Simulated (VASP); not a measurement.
Write the native input for VASP 6.6.1 that does the following.

```
Task                   : single point
Functional             : PBE
Potentials or basis    : VASP PAW PBE potentials, release 64 (Zn, Li_sv)
Cutoff                 : 520 eV
k mesh                 : 2 × 2 × 2
Occupations            : fermi-dirac, width 0.05 eV
Spin                   : no spin polarisation
Dipole correction      : no
Further INCAR settings : ALGO = Normal; EDIFF = 1e-06; NBANDS = 86
```

The structure of LiZn12 (a cell with a defect) lies in POSCAR:

```
LiZn12
1.0
    5.3200000000      0.0000000000      0.0000000000
   -3.9900000000      6.9108830000      0.0000000000
    0.0000000000      0.0000000000      4.9369600000
Zn Li
12 1
Direct
   -0.0433998736      0.0160182136      0.0246710526
    0.1115031457      0.1500242444      0.4951832707
   -0.0375504656      0.3872008830      0.0833103772
    0.2464340543      0.5609847540      0.5666037400
   -0.1448516397      0.6451852824     -0.3081653487
    0.3267994977      0.9251060972      0.7588678053
    0.4715259286      0.1090019900      0.1636837244
    0.7303941106      0.2372923981      0.5711814558
    0.3950150712      0.3346316238     -0.1304041353
    0.5652037405      0.4349082454      0.3288055808
    0.4357827933      0.7032241756      0.0186146941
    0.7096127550      0.8303859290      0.4341943220
    1.0622879354      0.7330756432      0.2405731462
```

These files were run (other wordings do the same):

INCAR

```
PREC     = Accurate       # precision mode
ENCUT    = 520            # plane-wave cutoff, eV
EDIFF    = 1E-6           # SCF threshold, eV
ISMEAR   = -1             # smearing method
SIGMA    = 0.05           # smearing width, eV
LREAL    = False          # projectors in reciprocal space
LASPH    = True           # aspherical terms in the spheres
NELM     = 100            # most SCF steps
ALGO     = Normal         # electronic algorithm
ISIF     = 2              # what is computed and relaxed
LWAVE    = False          # write WAVECAR
LCHARG   = False          # write CHGCAR
GGA      = PE             # functional
NBANDS   = 86             # bands
LUSENCCL = False
```

KPOINTS

```
Automatic mesh
0
Gamma
  2 2 2
```

Potentials or basis: VASP PAW PBE potentials, release 64 (Zn, Li_sv).

The run is started by

```bash
$ cat potpaw_PBE.64/Zn/POTCAR potpaw_PBE.64/Li_sv/POTCAR > POTCAR
$ mpirun -np 1 vasp_std > vasp.out
```

Results of the run:

```
Largest force          : 1.757 eV/Å
Band gap on the k mesh : zero (an odd number of electrons rules out a gap without spin polarisation)
```

Caveat: the k points lie up to 0.64 Å⁻¹ apart, too coarse for converged energies and pressures of a metal.

It took 34 s on 1 × NVIDIA H100 80GB with 1 thread of AMD EPYC 7R13 Processor (Zen 3), with other jobs on the host, peak memory 1.3 GiB.
